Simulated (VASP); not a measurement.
Input of a VASP 6.6.1 run:

INCAR

```
SYSTEM = Sn
ALGO = Normal ; EDIFF = 1E-7
ENCUT = 520 ; GGA = PE
ISIF = 2 ; ISMEAR = -1
LASPH = .True. ; LCHARG = .True.
LELF = .True. ; LREAL = .False.
LVHAR = .True. ; LWAVE = .False.
NBANDS = 21 ; NELM = 100
PREC = Accurate ; SIGMA = 0.1
```

The input KPOINTS:

```
k-points
0
Gamma
  14 14 14
  0 0 0
```

POSCAR

```
Sn
1.0
    0.0000000000      3.3289000152      3.3289000152
    3.3289000152      0.0000000000      3.3289000152
    3.3289000152      3.3289000152      0.0000000000
Sn
2
Direct
    0.5000000000      0.5000000000      0.5000000000
    0.7500000000      0.7500000000      0.7500000000
```

Potentials or basis: VASP PAW PBE potentials, release 64 (Sn_d).

The run is started by

```console
$ cat potpaw_PBE.64/Sn_d/POTCAR > POTCAR
$ mpirun -np 1 vasp_std > vasp.out
```

**Question.** What does it give for the pressure?

**Answer.** -0.1 GPa.

**Question.** Estimate the band gap on the k mesh.

**Answer.** Zero (bands 14 and 15 overlap by 0.23 eV).

Caveat: spin-orbit coupling is left out, which moves the levels of the heavy elements.

Run time: the PBE single point behind this (2 atoms in its input) took 2.1 min (wall time) on one MPI rank of AMD EPYC 7R13 (Zen 3). The host was shared with other jobs, which can slow a run.
